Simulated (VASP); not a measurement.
# AlP in VASP: notebook

Runs on AlP. Level: PBE+D3(BJ). Tasks: single point.

Program: VASP 6.6.1. These are calculated values, not measurements. Logs are shortened: lines on timing, memory, paths and dates and some standing lists are left out, and cuts for length are marked.

## Step 1: The cell of the first run

The cell holds a slab with vacuum, 4 atoms: a = 3.926 Å, b = 3.926 Å, c = 17.518 Å, α = 90.00°, β = 90.00°, γ = 120.00°.

## Step 2: Single point, PBE+D3(BJ) (layers slid over each other)

Contents of INCAR:

```
SYSTEM = AlP
PREC = Accurate
ENCUT = 400
EDIFF = 1E-6
ISMEAR = 0
SIGMA = 0.05
LREAL = .False.
LASPH = .True.
NELM = 120
ALGO = Normal
ISIF = 2
LWAVE = .False.
LCHARG = .False.
LDIPOL = .True.
IDIPOL = 3
DIPOL = 0.5 0.5 0.372
GGA = PE
IVDW = 12
NBANDS = 16
GGA_COMPAT = .False.
NELMDL = -8
```

Contents of KPOINTS:

```
Automatic mesh
0
Gamma
  9 9 1
  0 0 0
```

Contents of POSCAR:

```
AlP
1.0
    3.9263063743      0.0000000000      0.0000000000
   -1.9631531871      3.4002810632      0.0000000000
    0.0000000000      0.0000000000     17.5175104706
Al P
2 2
Direct
    0.3333333333      0.6666666667      0.2573856167
    0.8333333333      1.0000000000      0.4862283647
    0.6666666667      0.3333333333      0.2568858176
    0.5000000000      1.3333333333      0.4857285657
```

Potentials or basis: VASP PAW PBE potentials, release 64 (Al, P).

Command:

```bash
> cat potpaw_PBE.64/Al/POTCAR potpaw_PBE.64/P/POTCAR > POTCAR
> mpirun -np 1 vasp_std > vasp.out
```

OUTCAR:

```text
SYSTEM = AlP
   PREC = Accurate
   ENCUT = 400
   EDIFF = 1E-6
   ISMEAR = 0
   LREAL = .False.
   LASPH = .True.
   NELM = 120
   ISIF = 2
   GGA = PE
   IVDW = 12
   NELMDL = -8
 IVDW          = 12

 ion  position               nearest neighbor table
   1  0.333  0.667  0.257-   3 2.27   3 2.27   3 2.27
   2  0.833  0.000  0.486-   4 2.27   4 2.27   4 2.27
   3  0.667  0.333  0.257-   1 2.27   1 2.27   1 2.27
   4  0.500  0.333  0.486-   2 2.27   2 2.27   2 2.27

  LATTYP: Found a hexagonal cell.
 ALAT       =     3.9263063743
 C/A-ratio  =     4.4615750277

  Lattice vectors:

 A1 = (   3.9263063743,   0.0000000000,   0.0000000000)
 A2 = (  -1.9631531871,   3.4002810632,   0.0000000000)
 A3 = (   0.0000000000,   0.0000000000,  17.5175104706)

Analysis of symmetry for initial positions (statically):
=====================================================================
 Subroutine PRICEL returns:
 Original cell was already a primitive cell.

 Routine SETGRP: Setting up the symmetry group for a
 hexagonal supercell.

 Subroutine GETGRP returns: Found  1 space group operations
 (whereof  1 operations were pure point group operations)
 out of a pool of 24 trial point group operations.

The static configuration has the point symmetry C_1 .

Analysis of symmetry for dynamics (positions and initial velocities):
=====================================================================
 Subroutine PRICEL returns:
 Original cell was already a primitive cell.

 Routine SETGRP: Setting up the symmetry group for a
 hexagonal supercell.

 Subroutine GETGRP returns: Found  1 space group operations
 (whereof  1 operations were pure point group operations)
 out of a pool of 24 trial point group operations.

The dynamic configuration has the point symmetry C_1 .

 Subroutine INISYM returns: Found  1 space group operations
 (whereof  1 operations are pure point group operations),
 and found     1 'primitive' translations

----------------------------------------------------------------------------------------

                                     Primitive cell

  volume of cell :     233.8683

  direct lattice vectors                    reciprocal lattice vectors
     3.926306374  0.000000000  0.000000000     0.254692300  0.147046668  0.000000000
    -1.963153187  3.400281063  0.000000000     0.000000000  0.294093336  0.000000000
     0.000000000  0.000000000 17.517510471     0.000000000  0.000000000  0.057085737

  length of vectors
     3.926306374  3.926306374 17.517510471     0.294093336  0.294093336  0.057085737

  position of ions in fractional coordinates (direct lattice)
     0.333333333  0.666666667  0.257385617
     0.833333333  0.000000000  0.486228365
     0.666666667  0.333333333  0.256885818
     0.500000000  0.333333333  0.485728566

  ion indices of the primitive-cell ions
   primitive index   ion index
                 1           1
                 2           2
                 3           3
                 4           4

----------------------------------------------------------------------------------------

 KPOINTS: Automatic mesh

Automatic generation of k-mesh.
 Grid dimensions read from file:
 generate k-points for:    9    9    1

 Generating k-lattice:

  Cartesian coordinates                     Fractional coordinates (reciprocal lattice)
     0.028299144  0.016338519  0.000000000     0.111111111  0.000000000  0.000000000
     0.000000000  0.032677037  0.000000000     0.000000000  0.111111111  0.000000000
     0.000000000  0.000000000  0.057085737     0.000000000  0.000000000  1.000000000

  Length of vectors
     0.032677037  0.032677037  0.057085737

  Shift w.r.t. Gamma in fractional coordinates (k-lattice)
     0.000000000  0.000000000  0.000000000

 Subroutine IBZKPT returns following result:
 ===========================================

 Found     41 irreducible k-points:

 Following reciprocal coordinates:
            Coordinates               Weight
  0.000000  0.000000  0.000000      1.000000
  0.111111  0.000000  0.000000      2.000000
  0.000000  0.111111  0.000000      2.000000
 -0.111111  0.111111  0.000000      2.000000
  0.222222 -0.000000  0.000000      2.000000
  0.000000  0.222222  0.000000      2.000000
[... 16 lines left out ...]
  0.333333  0.111111  0.000000      2.000000
 -0.111111  0.444444  0.000000      2.000000
 [... further k-points ...]
   k-points           NKPTS =     41   k-points in BZ     NKDIM =     41   number of bands    NBANDS=     16
   number of dos      NEDOS =    301   number of ions     NIONS =      4
   total plane-waves  NPLWV =  94080
   dimension x,y,z NGX =    28 NGY =   28 NGZ =  120
   dimension x,y,z NGXF=    56 NGYF=   56 NGZF=  240
   ions per type =               2   2
   NGX,Y,Z   is equivalent  to a cutoff of  11.86, 11.86, 11.39 a.u.
   NGXF,Y,Z  is equivalent  to a cutoff of  23.71, 23.71, 22.78 a.u.
 SYSTEM =  AlP
   PREC   = accura    normal or accurate (medium, high low for compatibility)
   ISTART =      0    job   : 0-new  1-cont  2-samecut
   ICHARG =      2    charge: 1-file 2-atom 10-const
   ISPIN  =      1    spin polarized calculation?
   LNONCOLLINEAR =      F non collinear calculations
   LSORBIT =      F    spin-orbit coupling
   LASPH  =      T    aspherical Exc in radial PAW
   ENCUT  =  400.0 eV  29.40 Ry    5.42 a.u.   6.40  6.40 28.57*2*pi/ulx,y,z
   NELM   =    120;   NELMIN=  2; NELMDL= -8     # of ELM steps
   EDIFF  = 0.1E-05   stopping-criterion for ELM
   LREAL  =      F    real-space projection
   EDIFFG = 0.1E-04   stopping-criterion for IOM
   NSW    =      0    number of steps for IOM
   IBRION =     -1    ionic relax: 0-MD 1-quasi-New 2-CG
   NFREE  =      0    steps in history (QN), initial steepest desc. (CG)
   ISIF   =      2    stress and relaxation
   ISYM   =      2    0-nonsym 1-usesym 2-fastsym
   POTIM  = 0.5000    time-step for ionic-motion
   TEBEG  =    0.0;   TEEND  =   0.0 temperature during run
   PSTRESS=    0.0 pullay stress
   NELECT =      16.0000    total number of electrons
   NUPDOWN=      -1.0000    fix difference up-down
   EMIN   =  10.00;   EMAX   =-10.00  energy-range for DOS
   EFERMI =   0.00;   METHOD = LEGACY
   ISMEAR =     0;   SIGMA  =   0.05  broadening in eV -4-tet -1-fermi 0-gaus
   EFERMI_NEDOS =   21; number of points for ismear=-14 and -15
   IALGO  =     38    algorithm
   IMIX   =      4    mixing-type and parameters
     AMIX     =   0.40;   BMIX     =  1.00
     AMIX_MAG =   1.60;   BMIX_MAG =  1.00
  volume/ion in A,a.u.               =      58.47       394.56
  Fermi-wavevector in a.u.,A,eV,Ry     =   0.669562  1.265289  6.099679  0.448314
  Thomas-Fermi vector in A             =   1.744815
   LORBIT       =      0    0 simple, 1 ext, 2 COOP (PROOUT), +10 PAW based schemes
   GGA     = PE    functional components
   LHFCALC =     F    Hartree Fock is set to
   AEXX    =    0.0000 exact exchange contribution
   IVDW    =    12    specifies the selected vdW correction
   LEPSILON=     F    determine dielectric tensor
   LRPA    =     F    only Hartree local field effects (RPA)
 non-spin polarized calculation
 Gauss-broadening in eV      SIGMA  =   0.05
  energy-cutoff  :      400.00
  volume of cell :      233.87
 maximum number of plane-waves:      4281
 NGX is ok and might be reduce to    28
   NGX = 13   NGY = 13   NGZ = 57

 number of electron      16.0000001 magnetization

 dipolmoment           0.000000      0.000000     -0.003318 electrons x Angstroem

 Free energy of the ion-electron system (eV)
  ---------------------------------------------------
  ext. energy  EPLUGINS =         0.00000000
  ---------------------------------------------------
  free energy    TOTEN  =       -18.60839365 eV

  energy without entropy =      -18.60839365  energy(sigma->0) =      -18.60839365

 E-fermi :  -1.2922     XC(G=0):  -4.1720

 val. band max:       -1.5278447674   @ k =   0.3333   0.3333   0.0000
 cond. band min:       0.1430988811   @ k =  -0.1111  -0.4444   0.0000
 fundamental gap:      1.6709436485
 Fermi energy:        -1.2921533184

 k-point     1 :       0.0000    0.0000    0.0000
  band No.  band energies     occupation
      1     -12.5866      2.00000
      2     -12.4269      2.00000
      3      -4.3691      2.00000
      4      -3.2158      2.00000
      5      -2.8670      2.00000
      6      -2.8387      2.00000
[... 8 lines left out ...]
     15       2.7622      0.00000
     16       3.0903      0.00000

 k-point     2 :       0.1111    0.0000    0.0000
  band No.  band energies     occupation
      1     -12.4749      2.00000
      2     -12.3171      2.00000
      3      -4.2482      2.00000
      4      -3.6346      2.00000
      5      -3.5497      2.00000
      6      -3.0882      2.00000
[... 8 lines left out ...]
     15       3.1882      0.00000
     16       3.2380      0.00000

 k-point     3 :       0.0000    0.1111    0.0000
  band No.  band energies     occupation
      1     -12.4748      2.00000
      2     -12.3170      2.00000
      3      -4.2483      2.00000
      4      -3.6446      2.00000
      5      -3.5483      2.00000
      6      -3.0942      2.00000
[... 8 lines left out ...]
     15       3.1477      0.00000
     16       3.2639      0.00000
[... 362 lines left out ...]
 k-point    23 :       0.3333    0.1111    0.0000
  band No.  band energies     occupation
      1     -11.4285      2.00000
      2     -11.2970      2.00000
      3      -6.7700      2.00000
      4      -6.6445      2.00000
      5      -4.2352      2.00000
      6      -4.1266      2.00000
[... 8 lines left out ...]
     15       5.0253      0.00000
     16       5.4430      0.00000

 k-point    24 :      -0.1111    0.4444    0.0000
  band No.  band energies     occupation
      1     -11.4262      2.00000
      2     -11.2961      2.00000
      3      -6.8120      2.00000
      4      -6.6165      2.00000
      5      -4.2292      2.00000
      6      -4.1276      2.00000
[... 8 lines left out ...]
     15       5.2244      0.00000
     16       5.3718      0.00000

 [... further k-points ...]

------------------------ aborting loop because EDIFF is reached ----------------------------------------

 vacuum level on the upper side and lower side of the slab       (xc-potential included)        -0.132        -0.090

 Edisp (eV)   -0.68659

 E8    (eV) :    -0.2924

  FORCE on cell =-STRESS in cart. coord.  units (eV):
  Direction    XX          YY          ZZ          XY          YZ          ZX
  --------------------------------------------------------------------------------------
  -------------------------------------------------------------------------------------
  Total      -0.21360    -0.32678     0.13825    -0.05112     0.06779    -0.33487
  in kB      -1.46333    -2.23871     0.94712    -0.35018     0.46439    -2.29409
  external pressure =       -0.92 kB  Pullay stress =        0.00 kB

 VOLUME and BASIS-vectors are now :
 -----------------------------------------------------------------------------
  energy-cutoff  :      400.00
  volume of cell :      233.87
      direct lattice vectors                 reciprocal lattice vectors
     3.926306374  0.000000000  0.000000000     0.254692300  0.147046668  0.000000000
    -1.963153187  3.400281063  0.000000000     0.000000000  0.294093336  0.000000000
     0.000000000  0.000000000 17.517510471     0.000000000  0.000000000  0.057085737

 POSITION                                       TOTAL-FORCE (eV/Angst)
 -----------------------------------------------------------------------------------
     -0.00000      2.26685      4.50876        -0.027601     -0.011189      0.017048
      3.27192      0.00000      8.51751         0.028000      0.011003     -0.017257
      1.96315      1.13343      4.50000         0.111191     -0.005780     -0.056602
      1.30877      1.13343      8.50876        -0.111590      0.005966      0.056812
 -----------------------------------------------------------------------------------
    total drift:                               -0.000059      0.000096     -0.000156

  FREE ENERGIE OF THE ION-ELECTRON SYSTEM (eV)
  ---------------------------------------------------
  free  energy   TOTEN  =       -19.2949810698 eV

  energy  without entropy=      -19.2949810698  energy(sigma->0) =      -19.29498107

 vacuum level on the upper side and lower side of the slab         3.395         3.440
```

It took 2.5 min on 1 thread of Intel Xeon 8481C, shared host; peak memory 0.33 GiB.

Results:

```yaml
Free_energy: -19.2950 eV
Largest_force: 0.125 eV/Å
Band_gap_on_the_k_mesh: 1.67 eV (least direct gap 1.85 eV)
Dispersion_energy_per_atom: -0.172 eV
```

Forces on the atoms (eV/Å):
```
Al  -0.028 -0.011  0.017
Al   0.028  0.011 -0.017
P    0.111 -0.006 -0.057
P   -0.112  0.006  0.057
```

Caveat: the cell differs from its parent crystal (layers slid over each other).

(Part 1 of 2 ends here.)
